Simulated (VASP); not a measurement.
# CO in VASP: single point with PBEsol

Aim: the single point of CO with PBEsol.

Program: VASP 6.6.1. These are calculated values, not measurements. Logs are shortened: lines on timing, memory, paths and dates and some standing lists are left out, and cuts for length are marked.

### 1 The cell of the first run

The cell holds a disordered packing, 16 atoms: a = 7.742 Å, b = 7.742 Å, c = 7.742 Å, α = 90.00°, β = 90.00°, γ = 90.00°.

### 2 Single point, PBEsol

File INCAR:

```
PREC = Accurate
ENCUT = 520
EDIFF = 1E-6
ISMEAR = -1
SIGMA = 0.02
LREAL = F
LASPH = T
NELM = 120
ALGO = Normal
ISIF = 2
LWAVE = F
LCHARG = F
GGA = PS
NBANDS = 54
GGA_COMPAT = F
```

File KPOINTS:

```
regular mesh
0
Gamma
  1 1 1
```

File POSCAR:

```
CO
1.0
    7.7417530000      0.0000000000      0.0000000000
    0.0000000000      7.7417530000      0.0000000000
    0.0000000000      0.0000000000      7.7417530000
O C
8 8
Direct
    0.7991859208      0.3079664257      0.7443404614
    0.1034132709      0.6300511008      0.3286077456
    0.3942259589      0.8778502750      0.6795360172
    0.0022346360      0.8192201430      0.8102299311
    0.2214485531      0.4051278825      0.6702357980
    0.7899373695      0.2221589865      0.3077080863
    0.3660023770      0.4050374637      0.2077436467
    0.5690184122      0.7033290781      0.1211224383
    0.7020373809      0.4071429300      0.6931892557
    0.0170374849      0.7432166849      0.3055251181
    0.5180997120      0.8989307719      0.7551132153
   -0.0656440473      0.6999577486      0.7765295534
    0.1549519857      0.3218263357      0.5610744750
    0.9141986318      0.1532986134      0.3017146117
    0.3839311329      0.2679496491      0.2607032283
    0.5474858214      0.8490066785      0.0941518026
```

Potentials or basis: VASP PAW PBE potentials, release 64 (O, C).

On the command line:

```sh
> cat potpaw_PBE.64/O/POTCAR potpaw_PBE.64/C/POTCAR > POTCAR
> mpirun -np 1 vasp_gam > vasp.out
```

OUTCAR:

```text
PREC = Accurate
   ENCUT = 520
   EDIFF = 1E-6
   ISMEAR = -1
   LREAL = F
   LASPH = T
   NELM = 120
   ISIF = 2
   GGA = PS

 ion  position               nearest neighbor table
   1  0.799  0.308  0.744-   9 1.15
   2  0.103  0.630  0.329-  10 1.12
   3  0.394  0.878  0.680-  11 1.14
   4  0.002  0.819  0.810-  12 1.09
   5  0.221  0.405  0.670-  13 1.18
   6  0.790  0.222  0.308-  14 1.10
[... 8 lines left out ...]
  15  0.384  0.268  0.261-   7 1.15
  16  0.547  0.849  0.094-   8 1.16

  LATTYP: Found a simple cubic cell.
 ALAT       =     7.7417530000

  Lattice vectors:

 A1 = (   7.7417530000,   0.0000000000,   0.0000000000)
 A2 = (   0.0000000000,   7.7417530000,   0.0000000000)
 A3 = (   0.0000000000,   0.0000000000,   7.7417530000)

Analysis of symmetry for initial positions (statically):
=====================================================================
 Subroutine PRICEL returns:
 Original cell was already a primitive cell.

 Routine SETGRP: Setting up the symmetry group for a
 simple cubic supercell.

 Subroutine GETGRP returns: Found  1 space group operations
 (whereof  1 operations were pure point group operations)
 out of a pool of 48 trial point group operations.

The static configuration has the point symmetry C_1 .

Analysis of symmetry for dynamics (positions and initial velocities):
=====================================================================
 Subroutine PRICEL returns:
 Original cell was already a primitive cell.

 Routine SETGRP: Setting up the symmetry group for a
 simple cubic supercell.

 Subroutine GETGRP returns: Found  1 space group operations
 (whereof  1 operations were pure point group operations)
 out of a pool of 48 trial point group operations.

The dynamic configuration has the point symmetry C_1 .

 Subroutine INISYM returns: Found  1 space group operations
 (whereof  1 operations are pure point group operations),
 and found     1 'primitive' translations

----------------------------------------------------------------------------------------

                                     Primitive cell

  volume of cell :     463.9999

  direct lattice vectors                    reciprocal lattice vectors
     7.741753000  0.000000000  0.000000000     0.129169711  0.000000000  0.000000000
     0.000000000  7.741753000  0.000000000     0.000000000  0.129169711  0.000000000
     0.000000000  0.000000000  7.741753000     0.000000000  0.000000000  0.129169711

  length of vectors
     7.741753000  7.741753000  7.741753000     0.129169711  0.129169711  0.129169711

  position of ions in fractional coordinates (direct lattice)
     0.799185921  0.307966426  0.744340461
     0.103413271  0.630051101  0.328607746
     0.394225959  0.877850275  0.679536017
     0.002234636  0.819220143  0.810229931
     0.221448553  0.405127882  0.670235798
     0.789937370  0.222158986  0.307708086
[... 8 lines left out ...]
     0.383931133  0.267949649  0.260703228
     0.547485821  0.849006678  0.094151803

  ion indices of the primitive-cell ions
   primitive index   ion index
                 1           1
                 2           2
                 3           3
                 4           4
                 5           5
                 6           6
[... 8 lines left out ...]
                15          15
                16          16

----------------------------------------------------------------------------------------

 KPOINTS: regular mesh

Automatic generation of k-mesh.
 Grid dimensions read from file:
 generate k-points for:    1    1    1

 Generating k-lattice:

  Cartesian coordinates                     Fractional coordinates (reciprocal lattice)
     0.129169711  0.000000000  0.000000000     1.000000000  0.000000000  0.000000000
     0.000000000  0.129169711  0.000000000     0.000000000  1.000000000  0.000000000
     0.000000000  0.000000000  0.129169711     0.000000000  0.000000000  1.000000000

  Length of vectors
     0.129169711  0.129169711  0.129169711

  Shift w.r.t. Gamma in fractional coordinates (k-lattice)
     0.000000000  0.000000000  0.000000000

 Subroutine IBZKPT returns following result:
 ===========================================

 Found      1 irreducible k-points:

 Following reciprocal coordinates:
            Coordinates               Weight
  0.000000  0.000000  0.000000      1.000000
   k-points           NKPTS =      1   k-points in BZ     NKDIM =      1   number of bands    NBANDS=     54
   number of dos      NEDOS =    301   number of ions     NIONS =     16
   total plane-waves  NPLWV = 216000
   dimension x,y,z NGX =    60 NGY =   60 NGZ =   60
   dimension x,y,z NGXF=   120 NGYF=  120 NGZF=  120
   ions per type =               8   8
   NGX,Y,Z   is equivalent  to a cutoff of  12.88, 12.88, 12.88 a.u.
   NGXF,Y,Z  is equivalent  to a cutoff of  25.77, 25.77, 25.77 a.u.
 SYSTEM =  unknown system
   PREC   = accura    normal or accurate (medium, high low for compatibility)
   ISTART =      0    job   : 0-new  1-cont  2-samecut
   ICHARG =      2    charge: 1-file 2-atom 10-const
   ISPIN  =      1    spin polarized calculation?
   LNONCOLLINEAR =      F non collinear calculations
   LSORBIT =      F    spin-orbit coupling
   LASPH  =      T    aspherical Exc in radial PAW
   ENCUT  =  520.0 eV  38.22 Ry    6.18 a.u.  14.39 14.39 14.39*2*pi/ulx,y,z
   NELM   =    120;   NELMIN=  2; NELMDL= -5     # of ELM steps
   EDIFF  = 0.1E-05   stopping-criterion for ELM
   LREAL  =      F    real-space projection
   EDIFFG = 0.1E-04   stopping-criterion for IOM
   NSW    =      0    number of steps for IOM
   IBRION =     -1    ionic relax: 0-MD 1-quasi-New 2-CG
   NFREE  =      0    steps in history (QN), initial steepest desc. (CG)
   ISIF   =      2    stress and relaxation
   ISYM   =      2    0-nonsym 1-usesym 2-fastsym
   POTIM  = 0.5000    time-step for ionic-motion
   TEBEG  =    0.0;   TEEND  =   0.0 temperature during run
   PSTRESS=    0.0 pullay stress
   NELECT =      80.0000    total number of electrons
   NUPDOWN=      -1.0000    fix difference up-down
   EMIN   =  10.00;   EMAX   =-10.00  energy-range for DOS
   EFERMI =   0.00;   METHOD = LEGACY
   ISMEAR =    -1;   SIGMA  =   0.02  broadening in eV -4-tet -1-fermi 0-gaus
   EFERMI_NEDOS =   21; number of points for ismear=-14 and -15
   IALGO  =     38    algorithm
   IMIX   =      4    mixing-type and parameters
     AMIX     =   0.40;   BMIX     =  1.00
     AMIX_MAG =   1.60;   BMIX_MAG =  1.00
  volume/ion in A,a.u.               =      29.00       195.70
  Fermi-wavevector in a.u.,A,eV,Ry     =   0.911169  1.721859 11.295946  0.830229
  Thomas-Fermi vector in A             =   2.035417
   LORBIT       =      0    0 simple, 1 ext, 2 COOP (PROOUT), +10 PAW based schemes
   GGA     = PS    functional components
   LHFCALC =     F    Hartree Fock is set to
   AEXX    =    0.0000 exact exchange contribution
   IVDW    =     0    specifies the selected vdW correction
   LEPSILON=     F    determine dielectric tensor
   LRPA    =     F    only Hartree local field effects (RPA)
 non-spin polarized calculation
  energy-cutoff  :      520.00
  volume of cell :      464.00
 maximum number of plane-waves:      6267
 NGX is ok and might be reduce to    60

 number of electron      79.9999975 magnetization

 Free energy of the ion-electron system (eV)
  ---------------------------------------------------
  ext. energy  EPLUGINS =         0.00000000
  ---------------------------------------------------
  free energy    TOTEN  =      -120.75121414 eV

  energy without entropy =     -120.75121414  energy(sigma->0) =     -120.75121414

 E-fermi :  -4.9806     XC(G=0):  -5.4513

 val. band max:       -5.5087317158   @ k =   0.0000   0.0000   0.0000
 cond. band min:      -0.1226829487   @ k =   0.0000   0.0000   0.0000
 fundamental gap:      5.3860487671
 Fermi energy:        -4.9806320015

 k-point     1 :       0.0000    0.0000    0.0000
  band No.  band energies     occupation
      1     -27.3098      2.00000
      2     -26.9563      2.00000
      3     -26.9082      2.00000
      4     -26.6402      2.00000
      5     -26.3184      2.00000
      6     -26.2429      2.00000
[... 44 lines left out ...]
     51       1.0607      0.00000
     52       1.2185      0.00000
 [bands above 52 left out]

------------------------ aborting loop because EDIFF is reached ----------------------------------------

  FORCE on cell =-STRESS in cart. coord.  units (eV):
  Direction    XX          YY          ZZ          XY          YZ          ZX
  --------------------------------------------------------------------------------------
  -------------------------------------------------------------------------------------
  Total        8.0249608      5.8048386     -0.8000809     -1.6606732      0.0907123     -0.3272091
  in kB       27.7099388     20.0439264     -2.7626542     -5.7342526      0.3132267     -1.1298429
  external PRESSURE =      14.9970703 kB  Pullay stress =       0.0000000 kB

 VOLUME and BASIS-vectors are now :
 -----------------------------------------------------------------------------
  energy-cutoff  :      520.00
  volume of cell :      464.00
      direct lattice vectors                 reciprocal lattice vectors
     7.741753000  0.000000000  0.000000000     0.129169711  0.000000000  0.000000000
     0.000000000  7.741753000  0.000000000     0.000000000  0.129169711  0.000000000
     0.000000000  0.000000000  7.741753000     0.000000000  0.000000000  0.129169711

 POSITION                                       TOTAL-FORCE (eV/Angst)
 -----------------------------------------------------------------------------------
      6.18710      2.38420      5.76250        -0.270407      0.152515     -0.102534
      0.80060      4.87770      2.54400         1.891298     -2.407864      0.534980
      3.05200      6.79610      5.26080        -0.761756     -0.105937     -0.385483
      0.01730      6.34220      6.27260         3.105545      5.476010      1.564874
      1.71440      3.13640      5.18880        -1.655811     -2.136692     -2.746241
      6.11550      1.71990      2.38220        -4.901107      2.730782      0.258215
[... 8 lines left out ...]
      2.97230      2.07440      2.01830        -0.068906      0.423625     -0.124870
      4.23850      6.57280      0.72890         0.194603     -1.653032      0.514044
 -----------------------------------------------------------------------------------
    total drift:                               -0.000701     -0.001052     -0.000645

  FREE ENERGIE OF THE ION-ELECTRON SYSTEM (eV)
  ---------------------------------------------------
  free  energy   TOTEN  =      -120.7512141404 eV

  energy  without entropy=     -120.7512141404  energy(sigma->0) =     -120.75121414
```

Run time: 49 s. Hardware: 1 thread of Intel Xeon (Emerald Rapids), shared host; peak memory 0.44 GiB.

What came out:

```yaml
Free_energy: -120.7512 eV
Pressure: 1.5 GPa
Largest_force: 6.487 eV/Å
```

Forces in eV/Å, atoms in the order of the input:
```
O   -0.270  0.153 -0.103
O    1.891 -2.408  0.535
O   -0.762 -0.106 -0.385
O    3.106  5.476  1.565
O   -1.656 -2.137 -2.746
O   -4.901  2.731  0.258
O    0.091 -0.560  0.059
O   -0.146  1.694 -0.315
C    0.124 -0.296  0.112
C   -1.997  2.437 -0.545
C    0.786  0.116  0.139
C   -3.031 -5.285 -1.518
C    1.749  2.146  2.935
C    4.890 -2.730 -0.380
C   -0.069  0.424 -0.125
C    0.195 -1.653  0.514
```

Stress tensor (GPa, compression positive):
```
 2.77 -0.57 -0.11
-0.57  2.00  0.03
-0.11  0.03 -0.28
```

Caveat: the k points lie up to 0.81 Å⁻¹ apart, too coarse for converged energies, forces and pressures; the atoms stand as in a frame of molecular dynamics; the PAW data sets were made with another functional, which shifts forces and pressure a little.
